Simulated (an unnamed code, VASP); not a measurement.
# SrTe2Pb in VASP and in the unnamed code

```
Pb Te Sr
1.0
     4.75126    0.00000    0.00000
     0.00000    4.75126    0.00000
     0.00000    0.00000   26.46709
Pb Te Sr
4 8 4
Cartesian
  0.0000 0.0000 0.0154
  2.3756 2.3756 3.3075
  0.0000 0.0000 6.5507
  2.3756 2.3756 9.8427
  2.3756 2.3756 0.0377
  0.0000 0.0000 3.2844
  2.3756 2.3756 6.5737
  0.0000 0.0000 9.8204
  2.3756 2.3756 13.1442
  0.0000 0.0000 16.4908
  2.3756 2.3756 19.8344
  0.0000 0.0000 23.1811
  0.0000 0.0000 13.1424
  2.3756 2.3756 16.4964
  0.0000 0.0000 19.8289
  2.3756 2.3756 23.1829
```

Alike in both runs: functional PBE; k mesh 6 × 6 × 1; occupations gaussian, width 0.03 eV; no spin polarisation.

The unnamed code relaxed the structure, and its values are those at the end. VASP's run is a single point on that final structure, the one shown.

|  | VASP | unnamed code |
| --- | --- | --- |
| version | VASP 6.6.1 | unnamed code |
| potentials or method | VASP PAW PBE potentials, release 64 (Pb_d, Te, Sr_sv), cutoff 400 eV | scalar-relativistic, plane waves, PAW |
| valence electrons in the cell | 144 | 224 |

```tsv
	VASP	unnamed code	unnamed code less VASP
gap on the k mesh at the Fermi level (eV)	1.31	1.31	+0.002
least direct gap on the mesh (eV)	1.33	1.33	+0.002
rms of the force components (eV/Å)	0.004	0.003	-0.0007
```

VASP's potentials hold 144 valence electrons a cell and the unnamed code's 224, so a difference there can come from the potentials and not from the codes.

Spin-orbit coupling is off throughout.

Time and hardware:

- unnamed code: 14 s of wall time on 1 NVIDIA H100 GPU, with 2 threads of an AMD EPYC 7R13 (Zen 3).

Each time is that of a single run on a host shared with other jobs, which can slow it. The unnamed code's time covers its whole relaxation, of 3 steps. The unnamed code was a development build.
